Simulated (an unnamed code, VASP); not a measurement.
# Two plane-wave programs on C17O

File INCAR:

```
SYSTEM = C17O
PREC = Accurate
ENCUT = 520
EDIFF = 1E-6
ISMEAR = 0
SIGMA = 0.05
LREAL = Auto
LASPH = .True.
NELM = 80
ALGO = Normal
ISIF = 2
LWAVE = .False.
LCHARG = .True.
LDIPOL = .True.
IDIPOL = 3
DIPOL = 0.5 0.5 0.311
GGA = PE
IVDW = 12
LELF = .True.
LVHAR = .True.
LVACPOTAV = .True.
NBANDS = 52
```

KPOINTS

```
Automatic mesh
0
Gamma
  6 6 1
  0 0 0
```

The input POSCAR:

```
C17O
1.0
    4.9298867130      0.0000000000      0.0000000000
   -0.0081547558      4.4132984516      0.0000000000
    0.0000000000      0.0000000000     23.6650337471
C O
17 1
Direct
    0.3745684085      0.7405378974      0.1690257467
    0.8745684085      0.7405378974      0.1690257467
    0.1243974091      0.6365956441      0.1920114160
    0.6243974091      0.6365956441      0.1920114160
    0.1240513173      0.4291046681      0.2380452569
    0.6240513173      0.4291046681      0.2380452569
    0.3738803179      0.3251624149      0.2610309261
    0.8738803179      0.3251624149      0.2610309261
    0.3735338584      0.1126520408      0.3070664644
    0.8735338584      0.1126520408      0.3070664644
    0.1233638388      0.0072945126      0.3289983678
    0.6233638388      0.0072945126      0.3289983678
    0.1229920122      0.7810454900      0.3748118563
    0.6229920122      0.7810454900      0.3748118563
    0.3728273188      0.6826774530      0.3936201337
    0.8728273188      0.6826774530      0.3936201337
    0.6228273188      0.9326774530      0.5563074149
    0.6228273188      0.9326774530      0.5077125127
```

Input for the unnamed code:

```yaml
crystal:
  lattice:
    - [4.929886713, 0.0, 0.0]
    - [-0.0081547558, 4.4132984516, 0.0]
    - [0.0, 0.0, 23.6650337471]
  atoms:
    - { symbol: C, position: [0.3745684085, 0.7405378974, 0.1690257467] }
    - { symbol: C, position: [0.8745684085, 0.7405378974, 0.1690257467] }
    - { symbol: C, position: [0.1243974091, 0.6365956441, 0.192011416] }
    - { symbol: C, position: [0.6243974091, 0.6365956441, 0.192011416] }
    - { symbol: C, position: [0.1240513173, 0.4291046681, 0.2380452569] }
    - { symbol: C, position: [0.6240513173, 0.4291046681, 0.2380452569] }
    - { symbol: C, position: [0.3738803179, 0.3251624149, 0.2610309261] }
    - { symbol: C, position: [0.8738803179, 0.3251624149, 0.2610309261] }
    - { symbol: C, position: [0.3735338584, 0.1126520408, 0.3070664644] }
    - { symbol: C, position: [0.8735338584, 0.1126520408, 0.3070664644] }
    - { symbol: C, position: [0.1233638388, 0.0072945126, 0.3289983678] }
    - { symbol: C, position: [0.6233638388, 0.0072945126, 0.3289983678] }
    - { symbol: C, position: [0.1229920122, 0.78104549, 0.3748118563] }
    - { symbol: C, position: [0.6229920122, 0.78104549, 0.3748118563] }
    - { symbol: C, position: [0.3728273188, 0.682677453, 0.3936201337] }
    - { symbol: C, position: [0.8728273188, 0.682677453, 0.3936201337] }
    - { symbol: O, position: [0.6228273188, 0.932677453, 0.5077125127] }
    - { symbol: C, position: [0.6228273188, 0.932677453, 0.5563074149] }
basis:
  ecutwfc: 420
kpoints:
  mp_grid: { grid: [6, 6, 1] }
hamiltonian:
  xc: pbe
  pseudopotentials: { kind: paw, paw: { folder: soft_1 } }
  dispersion: d3bj
scf:
  occupations: { method: gaussian, width: 0.05 }
output:
  forces: true
  eigenvalues: true
efield:
  axis: 3
  dipole_correction: true
  ramp_width: 0.04
```

Alike in both runs: task single point; functional PBE; dispersion D3(BJ); k mesh 6 × 6 × 1; occupations gaussian, width 0.05 eV; no spin polarisation.

```csv
,VASP,unnamed code
version,VASP 6.6.1,unnamed code
potentials or method,"VASP PAW PBE potentials, release 64 (C, O)","scalar-relativistic, plane waves, PAW"
plane-wave cutoff (eV),520,420
valence electrons in the cell,74,74
```

```tsv
	VASP	unnamed code	unnamed code less VASP
gap on the k mesh at the Fermi level (eV)	none	none	-
rms of the force components (eV/Å)	0.738	0.790	+0.0524
work function, face that differs most (eV)	5.94	5.97	+0.035
```

A gap of «none» marks a metal or a gap that the smearing closes.

Noted on VASP's run: the standard files for N, O and F lose accuracy on very short bonds.

Cost of the runs:

|  | unnamed code | VASP |
| --- | --- | --- |
| wall time | 102 s | not given |
| run on | 1 thread | 1 core |
| processor | Arm Neoverse V2 | Intel Xeon Platinum 8375C (Ice Lake) |
| launch command | `dft run input.yaml --threads 1 --pin off --max-ram 3072MiB --backend cpu --events-out ev --progress --plain --runs-dir out` | `mpirun -np 1 vasp_std > vasp.out` |

Each run was timed once on a shared host, so it is rough. A time includes anything else that the run computed. The unnamed code was a development build.
